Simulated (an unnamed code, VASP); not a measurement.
**SiO2 in VASP and in the unnamed code**

```
Si O
1.0
     4.71156    0.00000    0.00000
     0.00000    8.09260    0.00000
     0.00000    0.00000    8.53061
Si O
8 16
Direct
  0.14397 0.06296 0.15908
  0.14397 0.43704 0.65908
  0.64397 0.56296 0.84092
  0.35603 0.43704 0.15908
  0.85603 0.56296 0.34092
  0.85603 0.93704 0.84092
  0.64397 0.93704 0.34092
  0.35603 0.06296 0.65908
  0.58831 0.05424 0.79901
  0.58831 0.44576 0.29901
  0.41169 0.55424 0.70099
  0.25000 0.25000 0.63933
  0.08831 0.55424 0.20099
  0.41169 0.94576 0.20099
  0.91169 0.05424 0.29901
  0.00000 0.50000 0.50000
  0.75000 0.75000 0.36067
  0.75000 0.75000 0.86067
  0.91169 0.44576 0.79901
  0.50000 0.50000 0.00000
  0.25000 0.25000 0.13933
  0.08831 0.94576 0.70099
  0.00000 0.00000 0.00000
  0.50000 0.00000 0.50000
```

Alike in both runs: task single point; functional LDA; k mesh 6 × 4 × 4; occupations gaussian, width 0.02 eV; no spin polarisation.

|  | VASP | unnamed code |
| --- | --- | --- |
| version | VASP 6.6.1 | unnamed code |
| potentials or method | VASP PAW LDA potentials, release 64 (Si, O) | scalar-relativistic, plane waves, PAW |
| plane-wave cutoff (eV) | 520 | 420 |
| valence electrons in the cell | 128 | 128 |

```tsv
	VASP	unnamed code	unnamed code less VASP
gap on the k mesh at the Fermi level (eV)	5.48	5.48	-0.003
least direct gap on the mesh (eV)	5.48	5.48	-0.003
pressure (GPa)	-1.2	-1.8	-0.56
traceless stress, the component that is largest in VASP (GPa)	-0.18	-0.27	-0.095
rms of the force components (eV/Å)	0.017	0.035	+0.0180
```

LDA's correlation is that of Perdew and Zunger in VASP and of Perdew and Wang (1992) in the unnamed code. Atom by atom the forces differ by 0.020 eV/Å (rms over components).

Time and hardware:

|  | VASP | unnamed code |
| --- | --- | --- |
| wall time | not given | 24 s |
| run on | 1 core | 4 threads |
| processor | virtual AMD Turin | virtual AMD Turin (Zen 5) |
| launch command | `mpirun -np 1 vasp_std > vasp.out` | `dft run input.yaml --threads 4 --pin off --max-ram 10240MiB --backend cpu --events-out ev --progress --plain --runs-dir out` |

Each run was timed once on a shared host, so it is rough. A run may also have computed things that aren't shown. The unnamed code was a development build. These times show the scale of the cost.
